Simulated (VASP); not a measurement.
# Ga16HN16 (a cell with a defect) in VASP: a series of runs

The runs below take Ga16HN16 (a cell with a defect) through single point, with PBE.

All numbers are computed with VASP 6.6.1; they aren't measurements. Logs are shortened: lines on timing, memory, paths and dates and some standing lists are left out, and cuts for length are marked.

**1. The cell of the first run**

The cell holds a defect, 33 atoms: a = 6.437 Å, b = 6.437 Å, c = 10.487 Å, α = 90.00°, β = 90.00°, γ = 120.00°.

**2. Single point, PBE**

INCAR reads:

```
SYSTEM = Ga16HN16
  ALGO = Normal
  EDIFF = 1E-6
  ENCUT = 520
  GGA = PE
  GGA_COMPAT = .FALSE.
  ISIF = 2
  ISMEAR = 0
  ISYM = -1
  LASPH = .TRUE.
  LCHARG = .TRUE.
  LELF = .TRUE.
  LREAL = Auto
  LVHAR = .TRUE.
  LWAVE = .FALSE.
  NBANDS = 166
  NELECT = 290.0
  NELM = 120
  PREC = Accurate
  SIGMA = 0.01
```

KPOINTS reads:

```
explicit points
1
Reciprocal
  0.25000000   0.25000000   0.25000000 1
```

POSCAR reads:

```
Ga16HN16
1.0
    6.4372426900      0.0000000000      0.0000000000
   -3.2186213500      5.5748157000      0.0000000000
    0.0000000000      0.0000000000     10.4870679900
Ga N H
16 16 1
Direct
    0.3333333300      0.1666666700      0.2495684300
    0.1666666700      0.3333333300      0.4995684300
    0.3333333300      0.1666666700      0.7495684300
    0.1666666700      0.3333333300      0.9995684300
    0.3333333300      0.6666666700      0.2495684300
    0.1666666700      0.8333333300      0.4995684300
    0.3333333300      0.6666666700      0.7495684300
    0.1666666700      0.8333333300      0.9995684300
    0.8333333300      0.1666666700      0.2495684300
    0.6666666700      0.3333333300      0.4995684300
    0.8333333300      0.1666666700      0.7495684300
    0.6666666700      0.3333333300      0.9995684300
    0.8333333300      0.6666666700      0.2495684300
    0.6666666700      0.8333333300      0.4995684300
    0.8333333300      0.6666666700      0.7495684300
    0.6666666700      0.8333333300      0.9995684300
    0.3333333300      0.1666666700      0.4379315700
    0.1666666700      0.3333333300      0.1879315700
    0.3333333300      0.1666666700      0.9379315700
    0.1666666700      0.3333333300      0.6879315700
    0.3333333300      0.6666666700      0.4379315700
    0.1666666700      0.8333333300      0.1879315700
    0.3333333300      0.6666666700      0.9379315700
    0.1666666700      0.8333333300      0.6879315700
    0.8333333300      0.1666666700      0.4379315700
    0.6666666700      0.3333333300      0.1879315700
    0.8333333300      0.1666666700      0.9379315700
    0.6666666700      0.3333333300      0.6879315700
    0.8333333300      0.6666666700      0.4379315700
    0.6666666700      0.8333333300      0.1879315700
    0.8333333300      0.6666666700      0.9379315700
    0.6666666700      0.8333333300      0.6879315700
    0.0000000000      0.0000000000      0.0937500000
```

Potentials or basis: VASP PAW PBE potentials, release 64 (Ga_d, N, H).

Run with:

```console
$ cat potpaw_PBE.64/Ga_d/POTCAR potpaw_PBE.64/N/POTCAR potpaw_PBE.64/H/POTCAR > POTCAR
$ mpirun -np 1 vasp_std > vasp.out
```

OUTCAR:

```text
SYSTEM = Ga16HN16
   EDIFF = 1E-6
   ENCUT = 520
   GGA = PE
   ISIF = 2
   ISMEAR = 0
   ISYM = -1
   LASPH = .TRUE.
   LREAL = Auto
   NELECT = 290.0
   NELM = 120
   PREC = Accurate

 ion  position               nearest neighbor table
   1  0.333  0.167  0.250-  18 1.97  26 1.97  22 1.97  17 1.98
   2  0.167  0.333  0.500-  17 1.97  25 1.97  21 1.97  20 1.98
   3  0.333  0.167  0.750-  20 1.97  28 1.97  24 1.97  19 1.98
   4  0.167  0.333  1.000-  19 1.97  27 1.97  23 1.97  18 1.98
   5  0.333  0.667  0.250-  22 1.97  30 1.97  18 1.97  21 1.98
   6  0.167  0.833  0.500-  21 1.97  29 1.97  17 1.97  24 1.98
[... 24 lines left out ...]
  31  0.833  0.667  0.938-  16 1.97   8 1.97  12 1.97  15 1.98
  32  0.667  0.833  0.688-  15 1.97   7 1.97  11 1.97  14 1.98
  33  0.000  0.000  0.094-

IMPORTANT INFORMATION: All symmetrisations will be switched off!
NOSYMM: (Re-)initialisation of all symmetry stuff for point group C_1.

----------------------------------------------------------------------------------------

                                     Primitive cell

  volume of cell :     376.3436

  direct lattice vectors                    reciprocal lattice vectors
     6.437242690  0.000000000  0.000000000     0.155346015  0.089689064  0.000000000
    -3.218621350  5.574815700  0.000000000     0.000000000  0.179378127  0.000000000
     0.000000000  0.000000000 10.487067990     0.000000000  0.000000000  0.095355537

  length of vectors
     6.437242690  6.437242693 10.487067990     0.179378127  0.179378127  0.095355537

  position of ions in fractional coordinates (direct lattice)
     0.333333330  0.166666670  0.249568430
     0.166666670  0.333333330  0.499568430
     0.333333330  0.166666670  0.749568430
     0.166666670  0.333333330  0.999568430
     0.333333330  0.666666670  0.249568430
     0.166666670  0.833333330  0.499568430
[... 25 lines left out ...]
     0.666666670  0.833333330  0.687931570
     0.000000000  0.000000000  0.093750000

  ion indices of the primitive-cell ions
   primitive index   ion index
                 1           1
                 2           2
                 3           3
                 4           4
                 5           5
                 6           6
[... 25 lines left out ...]
                32          32
                33          33

----------------------------------------------------------------------------------------

 KPOINTS: explicit points

Read explicit list of k-points.

 Found      1 k-points:

 Following reciprocal coordinates:
            Coordinates               Weight
  0.250000  0.250000  0.250000      1.000000
   k-points           NKPTS =      1   k-points in BZ     NKDIM =      1   number of bands    NBANDS=    166
   number of dos      NEDOS =    301   number of ions     NIONS =     33
   total plane-waves  NPLWV = 184320
   dimension x,y,z NGX =    48 NGY =   48 NGZ =   80
   dimension x,y,z NGXF=    96 NGYF=   96 NGZF=  160
   ions per type =              16  16   1
   NGX,Y,Z   is equivalent  to a cutoff of  12.40, 12.40, 12.68 a.u.
   NGXF,Y,Z  is equivalent  to a cutoff of  24.79, 24.79, 25.36 a.u.
 SYSTEM =  Ga16HN16
   PREC   = accura    normal or accurate (medium, high low for compatibility)
   ISTART =      0    job   : 0-new  1-cont  2-samecut
   ICHARG =      2    charge: 1-file 2-atom 10-const
   ISPIN  =      1    spin polarized calculation?
   LNONCOLLINEAR =      F non collinear calculations
   LSORBIT =      F    spin-orbit coupling
   LASPH  =      T    aspherical Exc in radial PAW
   ENCUT  =  520.0 eV  38.22 Ry    6.18 a.u.  11.97 11.97 19.50*2*pi/ulx,y,z
   NELM   =    120;   NELMIN=  2; NELMDL= -5     # of ELM steps
   EDIFF  = 0.1E-05   stopping-criterion for ELM
   LREAL  =      T    real-space projection
   EDIFFG = 0.1E-04   stopping-criterion for IOM
   NSW    =      0    number of steps for IOM
   IBRION =     -1    ionic relax: 0-MD 1-quasi-New 2-CG
   NFREE  =      0    steps in history (QN), initial steepest desc. (CG)
   ISIF   =      2    stress and relaxation
   ISYM   =     -1    0-nonsym 1-usesym 2-fastsym
   POTIM  = 0.5000    time-step for ionic-motion
   TEBEG  =    0.0;   TEEND  =   0.0 temperature during run
   PSTRESS=    0.0 pullay stress
   NELECT =     290.0000    total number of electrons
   NUPDOWN=      -1.0000    fix difference up-down
   EMIN   =  10.00;   EMAX   =-10.00  energy-range for DOS
   EFERMI =   0.00;   METHOD = LEGACY
   ISMEAR =     0;   SIGMA  =   0.01  broadening in eV -4-tet -1-fermi 0-gaus
   EFERMI_NEDOS =   21; number of points for ismear=-14 and -15
   IALGO  =     38    algorithm
   IMIX   =      4    mixing-type and parameters
     AMIX     =   0.40;   BMIX     =  1.00
     AMIX_MAG =   1.60;   BMIX_MAG =  1.00
  volume/ion in A,a.u.               =      11.40        76.96
  Fermi-wavevector in a.u.,A,eV,Ry     =   1.500880  2.836252 30.649043  2.252641
  Thomas-Fermi vector in A             =   2.612323
   LORBIT       =      0    0 simple, 1 ext, 2 COOP (PROOUT), +10 PAW based schemes
   GGA     = PE    functional components
   LHFCALC =     F    Hartree Fock is set to
   AEXX    =    0.0000 exact exchange contribution
   IVDW    =     0    specifies the selected vdW correction
   LEPSILON=     F    determine dielectric tensor
   LRPA    =     F    only Hartree local field effects (RPA)
 non-spin polarized calculation
 Gauss-broadening in eV      SIGMA  =   0.01
  energy-cutoff  :      520.00
  volume of cell :      376.34
 maximum number of plane-waves:     10144
 NGX is ok and might be reduce to    48
   NGX = 23   NGY = 23   NGZ = 39

 number of electron     289.9999649 magnetization

 Free energy of the ion-electron system (eV)
  ---------------------------------------------------
  ext. energy  EPLUGINS =         0.00000000
  ---------------------------------------------------
  free energy    TOTEN  =      -191.41640206 eV

  energy without entropy =     -191.41640206  energy(sigma->0) =     -191.41640206

 E-fermi :   7.8736     XC(G=0): -11.6169

 val. band max:        7.7951901604   @ k =   0.2500   0.2500   0.2500
 cond. band min:       8.9219232366   @ k =   0.2500   0.2500   0.2500
 fundamental gap:      1.1267330762
 Fermi energy:         7.8735810760

 k-point     1 :       0.2500    0.2500    0.2500
  band No.  band energies     occupation
      1     -10.5193      2.00000
      2     -10.2806      2.00000
      3     -10.2695      2.00000
      4     -10.2170      2.00000
      5     -10.1187      2.00000
      6     -10.0987      2.00000
[... 149 lines left out ...]
    156      10.9950      0.00000
    157      11.0953      0.00000
 [bands above 157 left out]

------------------------ aborting loop because EDIFF is reached ----------------------------------------

  FORCE on cell =-STRESS in cart. coord.  units (eV):
  Direction    XX          YY          ZZ          XY          YZ          ZX
  --------------------------------------------------------------------------------------
  -------------------------------------------------------------------------------------
  Total       13.2144945      6.5710365     19.5702933     -5.7712562      0.0709169     -0.3734407
  in kB       56.2570115     27.9743487     83.3150454    -24.5695076      0.3019087     -1.5898193
  external PRESSURE =      55.8488019 kB  Pullay stress =       0.0000000 kB

 VOLUME and BASIS-vectors are now :
 -----------------------------------------------------------------------------
  energy-cutoff  :      520.00
  volume of cell :      376.34
      direct lattice vectors                 reciprocal lattice vectors
     6.437242690  0.000000000  0.000000000     0.155346015  0.089689064  0.000000000
    -3.218621350  5.574815700  0.000000000     0.000000000  0.179378127  0.000000000
     0.000000000  0.000000000 10.487067990     0.000000000  0.000000000  0.095355537

 POSITION                                       TOTAL-FORCE (eV/Angst)
 -----------------------------------------------------------------------------------
      1.60931      0.92914      2.61724        -0.377423     -0.340727     -0.804532
      0.00000      1.85827      5.23901        -0.059753      0.194739     -0.156083
      1.60931      0.92914      7.86078         0.232931      0.034761      0.542638
      0.00000      1.85827     10.48254        -0.007618     -1.828205      0.683153
     -0.00000      3.71654      2.61724         0.086356     -0.043784     -0.216638
     -1.60931      4.64568      5.23901         0.068198     -0.047268     -0.172221
[... 25 lines left out ...]
      1.60931      4.64568      7.21439         0.021521      0.025412     -0.127968
      0.00000      0.00000      0.98316         0.150727     -0.105965     -1.706952
 -----------------------------------------------------------------------------------
    total drift:                               -0.000653      0.000066      0.017496

  FREE ENERGIE OF THE ION-ELECTRON SYSTEM (eV)
  ---------------------------------------------------
  free  energy   TOTEN  =      -191.4164020620 eV

  energy  without entropy=     -191.4164020620  energy(sigma->0) =     -191.41640206
```

It took 4.4 min on 1 thread of Intel Xeon 8259CL, shared host; peak memory 0.45 GiB.

What came out:

```yaml
Free_energy: -191.4164 eV
Largest_force: 2.248 eV/Å
```

Forces in eV/Å, atoms in the order of the input:
```
Ga  -0.377 -0.341 -0.805
Ga  -0.060  0.195 -0.156
Ga   0.233  0.035  0.543
Ga  -0.008 -1.828  0.683
Ga   0.086 -0.044 -0.217
Ga   0.068 -0.047 -0.172
Ga   0.033 -0.037  0.228
Ga  -1.691  0.960  0.619
Ga   0.464 -0.284 -0.738
Ga  -0.065  0.024  0.055
Ga  -0.115  0.080  0.528
Ga  -0.069  0.032 -0.589
Ga   0.089  0.499 -0.813
Ga  -0.210 -0.039 -0.160
Ga   0.091 -0.228  0.573
Ga   1.604  0.909  0.690
N    0.001 -0.007  0.209
N   -0.225  1.680  1.476
N    0.872  0.398 -1.131
N   -0.001  0.005 -0.123
N    0.119 -0.072  0.730
N    1.193 -0.720  1.142
N    0.021  0.007 -0.246
N   -0.006  0.008 -0.176
N    0.016 -0.002  0.250
N   -0.012  0.012  0.306
N   -0.811  0.509 -0.907
N   -0.019  0.007 -0.576
N    0.004 -0.006  0.232
N   -1.510 -0.639  1.528
N    0.111 -0.985 -1.148
N    0.022  0.025 -0.128
H    0.151 -0.106 -1.707
```

Caveat: the cell carries a net charge on a neutralising background, which shifts energy and pressure; the cell is charged against a uniform background, so pressure and absolute levels hang on convention.

**3. Single point, PBE**

INCAR reads:

```
PREC     = Accurate       # precision mode
ENCUT    = 520            # plane-wave cutoff, eV
EDIFF    = 1E-6           # SCF threshold, eV
ISMEAR   = 0              # smearing method
SIGMA    = 0.01           # smearing width, eV
LREAL    = Auto         
LASPH    = True           # aspherical terms in the spheres
NELM     = 120            # most SCF steps
ALGO     = Normal         # electronic algorithm
ISIF     = 2              # what is computed and relaxed
LWAVE    = False          # write WAVECAR
LCHARG   = False          # write CHGCAR
GGA      = PE             # functional
NELECT   = 288.0        
NBANDS   = 166            # bands
GGA_COMPAT= False        
ISYM     = -1
```

KPOINTS is that of step 2.

POSCAR is that of step 2.

Potentials or basis: VASP PAW PBE potentials, release 64 (Ga_d, N, H).

Run with:

```console
$ cat potpaw_PBE.64/Ga_d/POTCAR potpaw_PBE.64/N/POTCAR potpaw_PBE.64/H/POTCAR > POTCAR
$ mpirun -np 1 vasp_std > vasp.out
```

OUTCAR:

```text
PREC = Accurate
   ENCUT = 520
   EDIFF = 1E-6
   ISMEAR = 0
   LREAL = Auto
   LASPH = True
   NELM = 120
   ISIF = 2
   GGA = PE
   NELECT = 288.0
   ISYM = -1

 ion  position               nearest neighbor table
   1  0.333  0.167  0.250-  18 1.97  26 1.97  22 1.97  17 1.98
   2  0.167  0.333  0.500-  17 1.97  25 1.97  21 1.97  20 1.98
   3  0.333  0.167  0.750-  20 1.97  28 1.97  24 1.97  19 1.98
   4  0.167  0.333  1.000-  19 1.97  27 1.97  23 1.97  18 1.98
   5  0.333  0.667  0.250-  22 1.97  30 1.97  18 1.97  21 1.98
   6  0.167  0.833  0.500-  21 1.97  29 1.97  17 1.97  24 1.98
[... 24 lines left out ...]
  31  0.833  0.667  0.938-  16 1.97   8 1.97  12 1.97  15 1.98
[... 342 lines left out ...]
  Total      -10.1680108    -16.1350060     -4.7058779     -5.0543226      0.2010545     -0.0780688
  in kB      -43.2874599    -68.6902716    -20.0339578    -21.5173635      0.8559331     -0.3323561
  external PRESSURE =     -44.0038964 kB  Pullay stress =       0.0000000 kB

 VOLUME and BASIS-vectors are now :
 -----------------------------------------------------------------------------
  energy-cutoff  :      520.00
  volume of cell :      376.34
      direct lattice vectors                 reciprocal lattice vectors
     6.437242690  0.000000000  0.000000000     0.155346015  0.089689064  0.000000000
    -3.218621350  5.574815700  0.000000000     0.000000000  0.179378127  0.000000000
     0.000000000  0.000000000 10.487067990     0.000000000  0.000000000  0.095355537

 POSITION                                       TOTAL-FORCE (eV/Angst)
 -----------------------------------------------------------------------------------
      1.60931      0.92914      2.61724         0.638172      0.276661      0.767380
      0.00000      1.85827      5.23901        -0.061830     -0.169518      0.116506
      1.60931      0.92914      7.86078        -0.040804     -0.091705     -0.474644
      0.00000      1.85827     10.48254        -0.048794      0.474805     -0.798184
     -0.00000      3.71654      2.61724        -0.037864      0.018325      0.687263
     -1.60931      4.64568      5.23901        -0.186218      0.101113      0.131568
[... 25 lines left out ...]
      1.60931      4.64568      7.21439        -0.040233     -0.012467      0.203361
      0.00000      0.00000      0.98316        -0.029240      0.028806      0.556048
 -----------------------------------------------------------------------------------
    total drift:                               -0.000331     -0.000115      0.014061

  FREE ENERGIE OF THE ION-ELECTRON SYSTEM (eV)
  ---------------------------------------------------
  free  energy   TOTEN  =      -204.3694090813 eV

  energy  without entropy=     -204.3694090813  energy(sigma->0) =     -204.36940908
```

Wall time 4 min (1 thread of Intel Xeon 8259CL, shared host); peak memory 0.45 GiB.

What came out:

| Item | Value |
| --- | --- |
| Free energy | -204.3694 eV |
| Largest force | 1.060 eV/Å |

Forces in eV/Å, atoms in the order of the input:
```
Ga   0.638  0.277  0.767
Ga  -0.062 -0.170  0.117
Ga  -0.041 -0.092 -0.475
Ga  -0.049  0.475 -0.798
Ga  -0.038  0.018  0.687
Ga  -0.186  0.101  0.132
Ga   0.014 -0.033 -0.417
Ga   0.330 -0.173 -0.754
Ga  -0.572  0.312  0.823
Ga  -0.048  0.022 -0.049
Ga   0.123 -0.071 -0.473
Ga  -0.037  0.019  0.052
Ga   0.081 -0.715  0.779
Ga   0.114  0.119  0.083
Ga   0.076  0.053 -0.504
Ga  -0.463 -0.201 -0.797
N   -0.015  0.003 -0.209
N    0.162 -0.507 -0.195
N    0.076  0.060  0.252
N    0.003  0.033  0.188
N   -0.052  0.055 -0.566
N   -0.473  0.283 -0.098
N    0.033 -0.021  0.495
N    0.015 -0.007  0.193
N    0.036 -0.016 -0.217
N    0.012  0.012 -0.129
N   -0.049  0.019  0.262
N    0.005  0.013  0.310
N   -0.005  0.036 -0.215
N    0.494  0.157 -0.246
N   -0.053 -0.078  0.244
N   -0.040 -0.012  0.203
H   -0.029  0.029  0.556
```

Caveat: the cell carries a net charge on a neutralising background, which shifts energy and pressure; the cell is charged against a uniform background, so pressure and absolute levels hang on convention.
